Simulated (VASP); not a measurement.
# Pb (Fd-3m) in VASP: a series of runs

Pb is run at these levels: r2SCAN; tasks: single point, relaxation of cell and atoms.

All numbers are computed with VASP 6.6.1; they aren't measurements. Logs are shortened: lines on timing, memory, paths and dates and some standing lists are left out, and cuts for length are marked.

## 1. The cell of the first run

Symmetry: Fd-3m, No. 227, cubic system. Conventional cell: a = 7.008 Å, b = 7.008 Å, c = 7.008 Å, α = 90.00°, β = 90.00°, γ = 90.00°. Pb (site symmetry -43m) has 4 Pb at 3.03 Å within 4.0 Å.

This isn't the form of Pb at room conditions, which is fcc.

## 2. Single point, r2SCAN

POSCAR reads:

```
Pb
1.0
    0.0000000000      3.5042207232      3.5042207232
    3.5042207232      0.0000000000      3.5042207232
    3.5042207232      3.5042207232      0.0000000000
Pb
2
Direct
    0.5000000000      0.5000000000      0.5000000000
    0.7500000000      0.7500000000      0.7500000000
```

INCAR.step1 reads:

```
SYSTEM = Pb
ALGO = Normal ; EDIFF = 1E-5
ENCUT = 550 ; GGA = PE
GGA_COMPAT = .FALSE. ; ISMEAR = 0
LASPH = .TRUE. ; LCHARG = .FALSE.
LREAL = .FALSE. ; LWAVE = .TRUE.
NBANDS = 21 ; NELM = 120
PREC = Accurate ; SIGMA = 0.1
```

INCAR.step2 reads:

```
SYSTEM = Pb
ALGO = Normal ; EDIFF = 1E-6
ENCUT = 550 ; GGA_COMPAT = .FALSE.
ISIF = 2 ; ISMEAR = 0
ISTART = 1 ; LASPH = .TRUE.
LCHARG = .FALSE. ; LMIXTAU = .TRUE.
LREAL = .FALSE. ; LWAVE = .FALSE.
METAGGA = R2SCAN ; NBANDS = 21
NELM = 120 ; PREC = Accurate
SIGMA = 0.1
```

KPOINTS reads:

```
k-points
0
G
  4 4 4
  0 0 0
```

Potentials or basis: VASP PAW PBE potentials, release 64 (Pb_d).

On the command line:

```
$ cat potpaw_PBE.64/Pb_d/POTCAR > POTCAR
$ cp INCAR.step1 INCAR
$ mpirun -np 1 vasp_std > vasp.out
$ cp INCAR.step2 INCAR
$ mpirun -np 1 vasp_std > vasp.out
```

OUTCAR:

```text
SYSTEM = Pb
   EDIFF = 1E-6
   ENCUT = 550
   ISIF = 2
   ISMEAR = 0
   ISTART = 1
   LASPH = .TRUE.
   LREAL = .FALSE.
   METAGGA = R2SCAN
   NELM = 120
   PREC = Accurate

 ion  position               nearest neighbor table
   1  0.500  0.500  0.500-   2 3.03   2 3.03   2 3.03   2 3.03
   2  0.750  0.750  0.750-   1 3.03   1 3.03   1 3.03   1 3.03

  LATTYP: Found a face centered cubic cell.
 ALAT       =     7.0084414464

  Lattice vectors:

 A1 = (   0.0000000000,   3.5042207232,   3.5042207232)
 A2 = (   3.5042207232,   0.0000000000,   3.5042207232)
 A3 = (   3.5042207232,   3.5042207232,   0.0000000000)

Analysis of symmetry for initial positions (statically):
=====================================================================
 Subroutine PRICEL returns:
 Original cell was already a primitive cell.

 Routine SETGRP: Setting up the symmetry group for a
 face centered cubic supercell.

 Subroutine GETGRP returns: Found 48 space group operations
 (whereof 24 operations were pure point group operations)
 out of a pool of 48 trial point group operations.

The static configuration has the point symmetry T_d .
 The point group associated with its full space group is O_h .

Analysis of symmetry for dynamics (positions and initial velocities):
=====================================================================
 Subroutine PRICEL returns:
 Original cell was already a primitive cell.

 Routine SETGRP: Setting up the symmetry group for a
 face centered cubic supercell.

 Subroutine GETGRP returns: Found 48 space group operations
 (whereof 24 operations were pure point group operations)
 out of a pool of 48 trial point group operations.

The dynamic configuration has the point symmetry T_d .
 The point group associated with its full space group is O_h .

 Subroutine INISYM returns: Found 48 space group operations
 (whereof 24 operations are pure point group operations),
 and found     1 'primitive' translations

----------------------------------------------------------------------------------------

                                     Primitive cell

  volume of cell :      86.0606

  direct lattice vectors                    reciprocal lattice vectors
     0.000000000  3.504220723  3.504220723    -0.142685076  0.142685076  0.142685076
     3.504220723  0.000000000  3.504220723     0.142685076 -0.142685076  0.142685076
     3.504220723  3.504220723  0.000000000     0.142685076  0.142685076 -0.142685076

  length of vectors
     4.955716472  4.955716472  4.955716472     0.247137801  0.247137801  0.247137801

  position of ions in fractional coordinates (direct lattice)
     0.500000000  0.500000000  0.500000000
     0.750000000  0.750000000  0.750000000

  ion indices of the primitive-cell ions
   primitive index   ion index
                 1           1
                 2           2

----------------------------------------------------------------------------------------

 KPOINTS: k-points

Automatic generation of k-mesh.
 Grid dimensions read from file:
 generate k-points for:    4    4    4

 Generating k-lattice:

  Cartesian coordinates                     Fractional coordinates (reciprocal lattice)
    -0.035671269  0.035671269  0.035671269     0.250000000  0.000000000  0.000000000
     0.035671269 -0.035671269  0.035671269     0.000000000  0.250000000  0.000000000
     0.035671269  0.035671269 -0.035671269     0.000000000  0.000000000  0.250000000

  Length of vectors
     0.061784450  0.061784450  0.061784450

  Shift w.r.t. Gamma in fractional coordinates (k-lattice)
     0.000000000  0.000000000  0.000000000

 Subroutine IBZKPT returns following result:
 ===========================================

 Found      8 irreducible k-points:

 Following reciprocal coordinates:
            Coordinates               Weight
  0.000000  0.000000  0.000000      1.000000
  0.250000  0.000000  0.000000      8.000000
  0.500000  0.000000  0.000000      4.000000
  0.250000  0.250000  0.000000      6.000000
  0.500000  0.250000  0.000000     24.000000
 -0.250000  0.250000  0.000000     12.000000
  0.500000  0.500000  0.000000      3.000000
 -0.250000  0.500000  0.250000      6.000000
   k-points           NKPTS =      8   k-points in BZ     NKDIM =      8   number of bands    NBANDS=     21
   number of dos      NEDOS =    301   number of ions     NIONS =      2
   total plane-waves  NPLWV =  64000
   dimension x,y,z NGX =    40 NGY =   40 NGZ =   40
   dimension x,y,z NGXF=    80 NGYF=   80 NGZF=   80
   ions per type =               2
   NGX,Y,Z   is equivalent  to a cutoff of  13.42, 13.42, 13.42 a.u.
   NGXF,Y,Z  is equivalent  to a cutoff of  26.84, 26.84, 26.84 a.u.
 SYSTEM =  Pb
   PREC   = accura    normal or accurate (medium, high low for compatibility)
   ISTART =      1    job   : 0-new  1-cont  2-samecut
   ICHARG =      0    charge: 1-file 2-atom 10-const
   ISPIN  =      1    spin polarized calculation?
   LNONCOLLINEAR =      F non collinear calculations
   LSORBIT =      F    spin-orbit coupling
   LASPH  =      T    aspherical Exc in radial PAW
   ENCUT  =  550.0 eV  40.42 Ry    6.36 a.u.   9.48  9.48  9.48*2*pi/ulx,y,z
   NELM   =    120;   NELMIN=  2; NELMDL=  0     # of ELM steps
   EDIFF  = 0.1E-05   stopping-criterion for ELM
   LREAL  =      F    real-space projection
   EDIFFG = 0.1E-04   stopping-criterion for IOM
   NSW    =      0    number of steps for IOM
   IBRION =     -1    ionic relax: 0-MD 1-quasi-New 2-CG
   NFREE  =      0    steps in history (QN), initial steepest desc. (CG)
   ISIF   =      2    stress and relaxation
   ISYM   =      2    0-nonsym 1-usesym 2-fastsym
   POTIM  = 0.5000    time-step for ionic-motion
   TEBEG  =    0.0;   TEEND  =   0.0 temperature during run
   PSTRESS=    0.0 pullay stress
   NELECT =      28.0000    total number of electrons
   NUPDOWN=      -1.0000    fix difference up-down
   EMIN   =  10.00;   EMAX   =-10.00  energy-range for DOS
   EFERMI =   0.00;   METHOD = LEGACY
   ISMEAR =     0;   SIGMA  =   0.10  broadening in eV -4-tet -1-fermi 0-gaus
   EFERMI_NEDOS =   21; number of points for ismear=-14 and -15
   IALGO  =     38    algorithm
   IMIX   =      4    mixing-type and parameters
     AMIX     =   0.40;   BMIX     =  1.00
     AMIX_MAG =   1.60;   BMIX_MAG =  1.00
  volume/ion in A,a.u.               =      43.03       290.38
  Fermi-wavevector in a.u.,A,eV,Ry     =   1.125968  2.127771 17.249520  1.267804
  Thomas-Fermi vector in A             =   2.262648
   LORBIT       =      0    0 simple, 1 ext, 2 COOP (PROOUT), +10 PAW based schemes
   METAGGA = R2SCAN    functional components
   LHFCALC =     F    Hartree Fock is set to
   AEXX    =    0.0000 exact exchange contribution
   IVDW    =     0    specifies the selected vdW correction
   LEPSILON=     F    determine dielectric tensor
   LRPA    =     F    only Hartree local field effects (RPA)
 non-spin polarized calculation
 Gauss-broadening in eV      SIGMA  =   0.10
  energy-cutoff  :      550.00
  volume of cell :       86.06
 maximum number of plane-waves:      2565
 NGX is ok and might be reduce to    40

 number of electron      27.9999997 magnetization

 Free energy of the ion-electron system (eV)
  ---------------------------------------------------
  ext. energy  EPLUGINS =         0.00000000
  ---------------------------------------------------
  free energy    TOTEN  =      -112.05986156 eV

  energy without entropy =     -112.04165900  energy(sigma->0) =     -112.05076028

 E-fermi :   3.3789     XC(G=0):  -8.7965

 val. band max:        3.3069255094   @ k =   0.2500   0.0000   0.0000
 cond. band min:       3.3874289195   @ k =   0.2500   0.0000   0.0000
 fundamental gap:      0.0805034101
 Fermi energy:         3.3789264561

 k-point     1 :       0.0000    0.0000    0.0000
  band No.  band energies     occupation
      1     -13.9660      2.00000
      2     -13.9660      2.00000
      3     -13.9660      2.00000
      4     -13.8924      2.00000
      5     -13.8924      2.00000
      6     -13.4961      2.00000
[... 13 lines left out ...]
     20      12.1046      0.00000
     21      12.1046      0.00000

 k-point     2 :       0.2500    0.0000    0.0000
  band No.  band energies     occupation
      1     -13.9987      2.00000
      2     -13.9987      2.00000
      3     -13.9543      2.00000
      4     -13.8407      2.00000
      5     -13.8407      2.00000
      6     -13.5468      2.00000
[... 13 lines left out ...]
     20      11.1458      0.00000
     21      11.1458      0.00000

 k-point     3 :       0.5000    0.0000    0.0000
  band No.  band energies     occupation
      1     -14.0115      2.00000
      2     -14.0115      2.00000
      3     -13.9417      2.00000
      4     -13.8145      2.00000
      5     -13.8145      2.00000
      6     -13.5647      2.00000
[... 13 lines left out ...]
     20      11.7419      0.00000
     21      12.4416      0.00000

 k-point     4 :       0.2500    0.2500    0.0000
  band No.  band energies     occupation
      1     -14.0005      2.00000
      2     -14.0005      2.00000
      3     -13.9766      2.00000
      4     -13.8301      2.00000
      5     -13.7697      2.00000
      6     -13.6670      2.00000
[... 13 lines left out ...]
     20      11.0981      0.00000
     21      12.9797      0.00000

 k-point     5 :       0.5000    0.2500    0.0000
  band No.  band energies     occupation
      1     -14.0489      2.00000
      2     -14.0230      2.00000
      3     -13.9012      2.00000
      4     -13.7656      2.00000
      5     -13.7345      2.00000
      6     -13.7022      2.00000
[... 13 lines left out ...]
     20      12.2019      0.00000
     21      12.8467      0.00000

 k-point     6 :      -0.2500    0.2500    0.0000
  band No.  band energies     occupation
      1     -14.0407      2.00000
      2     -14.0262      2.00000
      3     -13.8937      2.00000
      4     -13.8106      2.00000
      5     -13.7614      2.00000
      6     -13.6252      2.00000
[... 13 lines left out ...]
     20      11.1441      0.00000
     21      12.5864      0.00000

 k-point     7 :       0.5000    0.5000    0.0000
  band No.  band energies     occupation
      1     -14.0299      2.00000
      2     -14.0299      2.00000
      3     -13.8718      2.00000
      4     -13.8718      2.00000
      5     -13.6809      2.00000
      6     -13.6809      2.00000
[... 13 lines left out ...]
     20      11.9773      0.00000
     21      14.2294      0.00000

 k-point     8 :      -0.2500    0.5000    0.2500
  band No.  band energies     occupation
      1     -14.0531      2.00000
      2     -14.0531      2.00000
      3     -13.7983      2.00000
      4     -13.7983      2.00000
      5     -13.6946      2.00000
      6     -13.6946      2.00000
[... 13 lines left out ...]
     20      12.4213      0.00000
     21      13.7279      0.00000

------------------------ aborting loop because EDIFF is reached ----------------------------------------

  FORCE on cell =-STRESS in cart. coord.  units (eV):
  Direction    XX          YY          ZZ          XY          YZ          ZX
  --------------------------------------------------------------------------------------
  -------------------------------------------------------------------------------------
  Total        0.0116642      0.0116642      0.0116642     -0.0000000     -0.0000000      0.0000000
  in kB        0.2171500      0.2171500      0.2171500     -0.0000000     -0.0000000      0.0000000
  external PRESSURE =       0.2171500 kB  Pullay stress =       0.0000000 kB

 VOLUME and BASIS-vectors are now :
 -----------------------------------------------------------------------------
  energy-cutoff  :      550.00
  volume of cell :       86.06
      direct lattice vectors                 reciprocal lattice vectors
     0.000000000  3.504220723  3.504220723    -0.142685076  0.142685076  0.142685076
     3.504220723  0.000000000  3.504220723     0.142685076 -0.142685076  0.142685076
     3.504220723  3.504220723  0.000000000     0.142685076  0.142685076 -0.142685076

 POSITION                                       TOTAL-FORCE (eV/Angst)
 -----------------------------------------------------------------------------------
      3.50422      3.50422      3.50422         0.000000      0.000000      0.000000
      5.25633      5.25633      5.25633        -0.000000     -0.000000     -0.000000
 -----------------------------------------------------------------------------------
    total drift:                               -0.000000     -0.000000      0.000000

  FREE ENERGIE OF THE ION-ELECTRON SYSTEM (eV)
  ---------------------------------------------------
  free  energy   TOTEN  =      -112.0598615555 eV

  energy  without entropy=     -112.0416590008  energy(sigma->0) =     -112.05076028
```

Wall time 64 s (1 thread of Intel Xeon 8259CL, shared host); peak memory 0.26 GiB.

What came out:

| Quantity | Value |
| --- | --- |
| Free energy | -112.0599 eV |
| Pressure | 0.0 GPa |
| Band gap on the k mesh | zero (bands 14 and 15 overlap by 1.11 eV) |

Caveat: the k points lie up to 0.39 Å⁻¹ apart, too coarse for converged energies and pressures of a metal; the PAW data sets were made with another functional, which shifts forces and pressure a little; spin-orbit coupling is left out, which moves the levels of the heavy elements.

(Part 1 of 2 ends here.)

The gap in the log of VASP goes by the Fermi energy; the results here count the filled bands.